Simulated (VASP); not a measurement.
Input of a VASP 6.6.1 run:

The input INCAR:

```
ALGO     = Normal         # electronic algorithm
EDIFF    = 1E-6           # SCF threshold, eV
ENCUT    = 500            # plane-wave cutoff, eV
GGA      = CA             # functional
GGA_COMPAT= F            
ISIF     = 2              # what is computed and relaxed
ISMEAR   = -1             # smearing method
LASPH    = T              # aspherical terms in the spheres
LCHARG   = F              # write CHGCAR
LREAL    = F              # projectors in reciprocal space
LWAVE    = F              # write WAVECAR
NBANDS   = 8              # bands
NELM     = 120            # most SCF steps
PREC     = Accurate       # precision mode
SIGMA    = 0.08           # smearing width, eV
```

File KPOINTS:

```
k-points
0
Gamma
  23 23 23
```

POSCAR

```
B
1.0
    0.0000000000      1.4176654091      1.4176654091
    1.4176654091      0.0000000000      1.4176654091
    1.4176654091      1.4176654091      0.0000000000
B
1
Direct
    0.0000000000      0.0000000000      0.0000000000
```

Potentials or basis: VASP PAW LDA potentials, release 64 (B).

The run is started by

```sh
$ cat potpaw_LDA.64/B/POTCAR > POTCAR
$ mpirun -np 1 vasp_std > vasp.out
```

(1) Estimate the band gap on the k mesh.

(2) Estimate the pressure.

Results:

(1) zero (an odd number of electrons rules out a gap without spin polarisation).

(2) 0.5 GPa.

Caveat: an odd number of electrons without spin polarisation forces a metal; a magnetic or distorted state may lie lower.

The LDA single point behind this took 6.6 s of wall time on one MPI rank of Intel Xeon 8481C. The host was shared with other jobs, which can slow a run.
